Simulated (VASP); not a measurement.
Set up this calculation in VASP 6.6.1, as the native input.

```yaml
Task: single point
Functional: PBE
Dispersion: D3(BJ)
Potentials_or_basis: VASP PAW PBE potentials, release 64 (Te)
Cutoff: 500 eV
k_mesh: 9 × 9 × 6
Occupations: gaussian, width 0.01 eV
Spin: no spin polarisation
Dipole_correction: no
Further_INCAR_settings: ALGO = Normal; EDIFF = 1e-06; NBANDS = 16
```

The structure of Te lies in POSCAR:

```
Te
1.0
    4.4540000000      0.0000000000      0.0000000000
   -2.2270000000      3.8572771485      0.0000000000
    0.0000000000      0.0000000000      5.9240000000
Te
3
Direct
    0.2751402205      0.0000000000      0.3333333333
    0.0000000000      0.2751402205      0.6666666667
    0.7248597795      0.7248597795      0.0000000000
```

The input as run:

INCAR

```
ALGO = Normal
EDIFF = 1E-6
ENCUT = 500
GGA = PE
GGA_COMPAT = F
ISIF = 2
ISMEAR = 0
IVDW = 12
LASPH = T
LCHARG = F
LREAL = F
LWAVE = F
NBANDS = 16
NELM = 120
PREC = Accurate
SIGMA = 0.01
```

KPOINTS

```
k-points
0
Gamma
  9 9 6
```

Potentials or basis: VASP PAW PBE potentials, release 64 (Te).

Launch:

```sh
$ cat potpaw_PBE.64/Te/POTCAR > POTCAR
$ mpirun -np 1 vasp_std > vasp.out
```

Results of the run:

- Pressure: -1.4 GPa
- Largest force: 0.008 eV/Å
- Band gap on the k mesh: 0.17 eV
- Dispersion energy per atom: -0.430 eV

Caveat: spin-orbit coupling is left out, which moves the levels of the heavy elements.

Wall time 57 s on 1 thread of Intel Xeon 8481C, with other jobs on the host, peak memory 0.26 GiB.
